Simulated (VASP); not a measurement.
# PbS in VASP: single point with PBE

Aim: the single point of PbS with PBE.

All numbers are computed with VASP 6.6.1; they aren't measurements. Logs are shortened: lines on timing, memory, paths and dates and some standing lists are left out, and cuts for length are marked.

### 1 The cell of the first run

The cell holds a slab with vacuum, 24 atoms: a = 8.498 Å, b = 8.498 Å, c = 22.009 Å, α = 90.00°, β = 90.00°, γ = 90.00°.

### 2 Single point, PBE

Input file INCAR:

```
ALGO = Normal
DIPOL = 0.5 0.5 0.495
EDIFF = 1E-7
ENCUT = 520
GGA = PE
IDIPOL = 3
ISIF = 2
ISMEAR = 0
LASPH = T
LCHARG = T
LDIPOL = T
LELF = T
LREAL = Auto
LVACPOTAV = T
LVHAR = T
LWAVE = F
NBANDS = 138
NELM = 60
PREC = Accurate
SIGMA = 0.05
```

Input file KPOINTS:

```
k-points
0
Gamma
  2 2 1
```

Input file POSCAR:

```
PbS
1.0
    8.4980431718      0.0000000000      0.0000000000
    0.0000000000      8.4980431718      0.0000000000
    0.0000000000      0.0000000000     22.0090239536
Pb S
12 12
Direct
    0.2500000000      0.2500000000      0.3634872685
    0.2500000000      0.7500000000      0.3634872685
    0.7500000000      0.2500000000      0.3634872685
    0.7500000000      0.7500000000      0.3634872685
    0.5000000000      0.5000000000      0.4952767499
    0.5000000000      0.0000000000      0.4952767499
    0.0000000000      0.5000000000      0.4952767499
    0.0000000000      0.0000000000      0.4952767499
    0.7500000000      0.7500000000      0.6255969710
    0.7500000000      0.2500000000      0.6255969710
    0.2500000000      0.7500000000      0.6255969710
    0.2500000000      0.2500000000      0.6255969710
    0.5000000000      0.5000000000      0.3634872685
    0.5000000000      0.0000000000      0.3634872685
    0.0000000000      0.5000000000      0.3634872685
    0.0000000000      0.0000000000      0.3634872685
    0.7500000000      0.7500000000      0.4947903190
    0.7500000000      0.2500000000      0.4947903190
    0.2500000000      0.7500000000      0.4947903190
    0.2500000000      0.2500000000      0.4947903190
    0.0000000000      0.0000000000      0.6271095311
    0.0000000000      0.5000000000      0.6271095311
    0.5000000000      0.0000000000      0.6271095311
    0.5000000000      0.5000000000      0.6271095311
```

Potentials or basis: VASP PAW PBE potentials, release 64 (Pb_d, S).

Command:

```bash
> cat potpaw_PBE.64/Pb_d/POTCAR potpaw_PBE.64/S/POTCAR > POTCAR
> mpirun -np 4 vasp_std > vasp.out
```

OUTCAR:

```text
EDIFF = 1E-7
   ENCUT = 520
   GGA = PE
   ISIF = 2
   ISMEAR = 0
   LASPH = T
   LREAL = Auto
   NELM = 60
   PREC = Accurate

 ion  position               nearest neighbor table
   1  0.250  0.250  0.363-  20 2.89  14 3.00  15 3.00  16 3.00  13 3.00
   2  0.250  0.750  0.363-  19 2.89  14 3.00  15 3.00  16 3.00  13 3.00
   3  0.750  0.250  0.363-  18 2.89  14 3.00  15 3.00  16 3.00  13 3.00
   4  0.750  0.750  0.363-  17 2.89  14 3.00  15 3.00  16 3.00  13 3.00
   5  0.500  0.500  0.495-  13 2.90  24 2.90  18 3.00  19 3.00  20 3.00  17 3.00
   6  0.500  0.000  0.495-  14 2.90  23 2.90  18 3.00  19 3.00  20 3.00  17 3.00
   7  0.000  0.500  0.495-  15 2.90  22 2.90  18 3.00  19 3.00  20 3.00  17 3.00
   8  0.000  0.000  0.495-  16 2.90  21 2.90  18 3.00  19 3.00  20 3.00  17 3.00
   9  0.750  0.750  0.626-  17 2.88  21 3.00  22 3.00  23 3.00  24 3.00
  10  0.750  0.250  0.626-  18 2.88  21 3.00  22 3.00  23 3.00  24 3.00
  11  0.250  0.750  0.626-  19 2.88  21 3.00  22 3.00  23 3.00  24 3.00
  12  0.250  0.250  0.626-  20 2.88  21 3.00  22 3.00  23 3.00  24 3.00
  13  0.500  0.500  0.363-   5 2.90   2 3.00   3 3.00   4 3.00   1 3.00
  14  0.500  0.000  0.363-   6 2.90   2 3.00   3 3.00   4 3.00   1 3.00
  15  0.000  0.500  0.363-   7 2.90   2 3.00   3 3.00   4 3.00   1 3.00
  16  0.000  0.000  0.363-   8 2.90   2 3.00   3 3.00   4 3.00   1 3.00
  17  0.750  0.750  0.495-   9 2.88   4 2.89   6 3.00   7 3.00   8 3.00   5 3.00
[... 14 lines left out ...]
 A1 = (   8.4980431718,   0.0000000000,   0.0000000000)
 A2 = (   0.0000000000,   8.4980431718,   0.0000000000)
 A3 = (   0.0000000000,   0.0000000000,  22.0090239536)

Analysis of symmetry for initial positions (statically):
=====================================================================
 Subroutine PRICEL returns following result:

  LATTYP: Found a simple tetragonal cell.
 ALAT       =     4.2490215859
 C/A-ratio  =     5.1797863364

  Lattice vectors:

 A1 = (   4.2490215859,   0.0000000000,   0.0000000000)
 A2 = (   0.0000000000,   4.2490215859,   0.0000000000)
 A3 = (   0.0000000000,   0.0000000000,  22.0090239536)

   4 primitive cells build up your supercell.

 Routine SETGRP: Setting up the symmetry group for a
 simple tetragonal supercell.

 Subroutine GETGRP returns: Found  8 space group operations
 (whereof  8 operations were pure point group operations)
 out of a pool of 16 trial point group operations.

The static configuration has the point symmetry C_4v.

Analysis of symmetry for dynamics (positions and initial velocities):
=====================================================================
 Subroutine PRICEL returns following result:

  LATTYP: Found a simple tetragonal cell.
 ALAT       =     4.2490215859
 C/A-ratio  =     5.1797863364
[... 117 lines left out ...]
   ISMEAR =     0;   SIGMA  =   0.05  broadening in eV -4-tet -1-fermi 0-gaus
   EFERMI_NEDOS =   21; number of points for ismear=-14 and -15
   IALGO  =     38    algorithm
   IMIX   =      4    mixing-type and parameters
     AMIX     =   0.40;   BMIX     =  1.00
     AMIX_MAG =   1.60;   BMIX_MAG =  1.00
  volume/ion in A,a.u.               =      66.23       446.91
  Fermi-wavevector in a.u.,A,eV,Ry     =   0.871764  1.647395 10.340058  0.759973
  Thomas-Fermi vector in A             =   1.990918
   LORBIT       =      0    0 simple, 1 ext, 2 COOP (PROOUT), +10 PAW based schemes
   GGA     = PE    functional components
   LHFCALC =     F    Hartree Fock is set to
   AEXX    =    0.0000 exact exchange contribution
   IVDW    =     0    specifies the selected vdW correction
   LEPSILON=     F    determine dielectric tensor
   LRPA    =     F    only Hartree local field effects (RPA)
 non-spin polarized calculation
 Gauss-broadening in eV      SIGMA  =   0.05
  energy-cutoff  :      520.00
  volume of cell :     1589.42
 maximum number of plane-waves:     42852
 NGX is ok and might be reduce to    64

 dipolmoment           0.000000      0.000000     -0.000003 electrons x Angstroem

 number of electron     240.0000057 magnetization

 dipolmoment           0.000000      0.000000      0.023856 electrons x Angstroem

 Free energy of the ion-electron system (eV)
  ---------------------------------------------------
  ext. energy  EPLUGINS =         0.00000000
  ---------------------------------------------------
  free energy    TOTEN  =      -103.02286530 eV

  energy without entropy =     -103.02286530  energy(sigma->0) =     -103.02286530

 E-fermi :  -0.3489     XC(G=0):  -4.4023

 val. band max:       -0.6097150463   @ k =   0.0000   0.0000   0.0000
 cond. band min:       0.4512209136   @ k =   0.0000   0.0000   0.0000
 fundamental gap:      1.0609359599
 Fermi energy:        -0.3489272087

 k-point     1 :       0.0000    0.0000    0.0000
  band No.  band energies     occupation
      1     -17.3625      2.00000
      2     -17.3314      2.00000
      3     -17.3314      2.00000
      4     -17.3302      2.00000
      5     -17.3256      2.00000
      6     -17.3036      2.00000
[... 394 lines left out ...]
    131       1.9023      0.00000
    132       1.9023      0.00000
 [bands above 132 left out]

------------------------ aborting loop because EDIFF is reached ----------------------------------------

  FORCE on cell =-STRESS in cart. coord.  units (eV):
  Direction    XX          YY          ZZ          XY          YZ          ZX
  --------------------------------------------------------------------------------------
  -------------------------------------------------------------------------------------
  Total       -4.7420396     -4.7420396     -0.3021864      0.0000000      0.0000000      0.0000000
  in kB       -4.7801014     -4.7801014     -0.3046119      0.0000000      0.0000000      0.0000000
  external PRESSURE =      -3.2882716 kB  Pullay stress =       0.0000000 kB

 VOLUME and BASIS-vectors are now :
 -----------------------------------------------------------------------------
  energy-cutoff  :      520.00
  volume of cell :     1589.42
      direct lattice vectors                 reciprocal lattice vectors
     8.498043172  0.000000000  0.000000000     0.117674149  0.000000000  0.000000000
     0.000000000  8.498043172  0.000000000     0.000000000  0.117674149  0.000000000
     0.000000000  0.000000000 22.009023954     0.000000000  0.000000000  0.045435909

 POSITION                                       TOTAL-FORCE (eV/Angst)
 -----------------------------------------------------------------------------------
      2.12451      2.12451      8.00000         0.000000     -0.000000      0.050780
      2.12451      6.37353      8.00000         0.000000      0.000000      0.050780
      6.37353      2.12451      8.00000        -0.000000     -0.000000      0.050780
      6.37353      6.37353      8.00000         0.000000      0.000000      0.050780
      4.24902      4.24902     10.90056        -0.000000     -0.000000     -0.011613
      4.24902      0.00000     10.90056        -0.000000      0.000000     -0.011613
[... 16 lines left out ...]
      4.24902      0.00000     13.80207        -0.000000      0.000000      0.009537
      4.24902      4.24902     13.80207        -0.000000      0.000000      0.009537
 -----------------------------------------------------------------------------------
    total drift:                                0.000000      0.000000     -0.033097

  FREE ENERGIE OF THE ION-ELECTRON SYSTEM (eV)
  ---------------------------------------------------
  free  energy   TOTEN  =      -103.0228652952 eV

  energy  without entropy=     -103.0228652952  energy(sigma->0) =     -103.02286530

 vacuum level on the upper side and lower side of the slab         3.922         3.862
```

OSZICAR:

```text
N       E                     dE             d eps       ncg     rms          rms(c)
DAV:   1     0.255614998018E+04    0.25561E+04   -0.10065E+05   904   0.146E+03
DAV:   2     0.250017635782E+03   -0.23061E+04   -0.22498E+04   980   0.397E+02
DAV:   3    -0.904495854424E+02   -0.34047E+03   -0.33458E+03  1056   0.193E+02
DAV:   4    -0.109684391125E+03   -0.19235E+02   -0.19076E+02   984   0.508E+01
[... 19 lines left out ...]
DAV:  24    -0.103022863597E+03   -0.40796E-05   -0.16354E-07   620   0.588E-04    0.453E-04
DAV:  25    -0.103022864817E+03   -0.12195E-05   -0.27741E-08   580   0.380E-04    0.234E-04
DAV:  26    -0.103022865128E+03   -0.31148E-06    0.15231E-09   552   0.271E-04    0.135E-04
DAV:  27    -0.103022865260E+03   -0.13164E-06    0.56883E-09   532   0.208E-04    0.287E-05
DAV:  28    -0.103022865295E+03   -0.35518E-07    0.10191E-08   520   0.184E-04
   1 F= -.10302287E+03 E0= -.10302287E+03  d E =-.216255E-13
```

stdout:

```text
POSCAR found type information on POSCAR PbS
 POSCAR found :  2 types and      24 ions
 scaLAPACK will be used
 LDA part: xc-table for (Slater+PW92), standard interpolation
 -----------------------------------------------------------------------------
[... 31 lines left out ...]
|     Did not find any points to average over, which means that no vacuum     |
|     field-free region was found. Please increase the size of  your cell     |
|     in the dimension of the dipole correction to obtain accurate            |
|     workfunction values.                                                    |
|                                                                             |
 -----------------------------------------------------------------------------
```

It took 6.4 min on 4 MPI ranks of Intel Xeon Platinum 8488C (Sapphire Rapids), shared host; peak memory 0.55 GiB.

Results:

| Property | Result |
| --- | --- |
| Free energy | -103.0229 eV |
| Largest force | 0.051 eV/Å |
| Band gap on the k mesh | 1.06 eV |

Forces on the atoms (eV/Å):
```
Pb   0.000  0.000  0.051
Pb   0.000  0.000  0.051
Pb   0.000  0.000  0.051
Pb   0.000  0.000  0.051
Pb   0.000  0.000 -0.012
Pb   0.000  0.000 -0.012
Pb   0.000  0.000 -0.012
Pb   0.000  0.000 -0.012
Pb   0.000  0.000 -0.001
Pb   0.000  0.000 -0.001
Pb   0.000  0.000 -0.001
Pb   0.000  0.000 -0.001
S    0.000  0.000 -0.040
S    0.000  0.000 -0.040
S    0.000  0.000 -0.040
S    0.000  0.000 -0.040
S    0.000  0.000 -0.008
S    0.000  0.000 -0.008
S    0.000  0.000 -0.008
S    0.000  0.000 -0.008
S    0.000  0.000  0.010
S    0.000  0.000  0.010
S    0.000  0.000  0.010
S    0.000  0.000  0.010
```

Caveat: spin-orbit coupling is left out, which moves the levels of the heavy elements.
